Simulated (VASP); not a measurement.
A run of VASP 6.6.1 is set up as follows.

Contents of INCAR:

```
PREC = Accurate
ENCUT = 600
EDIFF = 1E-6
ISMEAR = 0
SIGMA = 0.2
LREAL = F
LASPH = T
NELM = 120
ALGO = Normal
ISIF = 2
LWAVE = F
LCHARG = F
GGA = PE
NBANDS = 31
GGA_COMPAT = F
```

File KPOINTS:

```
Automatic mesh
0
Gamma
  3 3 3
```

Contents of POSCAR:

```
Be3CdTe4
1.0
    3.1936378201      1.8438476566      5.0643696565
   -3.1936378201      1.8438476566      5.0643696565
    0.0000000000     -3.6876953088      5.0643696581
Be Cd Te
3 1 4
Direct
    0.5000000000      0.5000000000      0.0000000000
    0.0000000000      0.5000000000      0.5000000000
    0.5000000000      0.0000000000      0.5000000000
    0.5000000000      0.5000000000      0.5000000000
    0.0000000000      0.0000000000      0.0000000000
    0.0000000000      0.0000000000      0.5000000000
    0.5000000000      0.0000000000      0.0000000000
    0.0000000000      0.5000000000      0.0000000000
```

Potentials or basis: VASP PAW PBE potentials, release 64 (Be, Cd, Te).

Run with:

```console
$ cat potpaw_PBE.64/Be/POTCAR potpaw_PBE.64/Cd/POTCAR potpaw_PBE.64/Te/POTCAR > POTCAR
$ mpirun -np 1 vasp_std > vasp.out
```

Estimate the pressure.

0.1 GPa.

Predict the band gap on the k mesh.

zero (bands 21 and 22 overlap by 0.53 eV).

Stress tensor (GPa, compression positive):
```
 0.37  0.00  0.00
 0.00  0.37  0.00
 0.00  0.00 -0.36
```

Caveat: the k points lie up to 0.40 Å⁻¹ apart, too coarse for converged energies and pressures of a metal; semilocal functionals underestimate gaps, and a narrow one can read as zero; spin-orbit coupling is left out, which moves the levels of the heavy elements.

Timing: the PBE single point behind this (8 atoms in its input) took 43 s (wall time) on one MPI rank of Intel Xeon 8481C. The host was shared with other jobs.
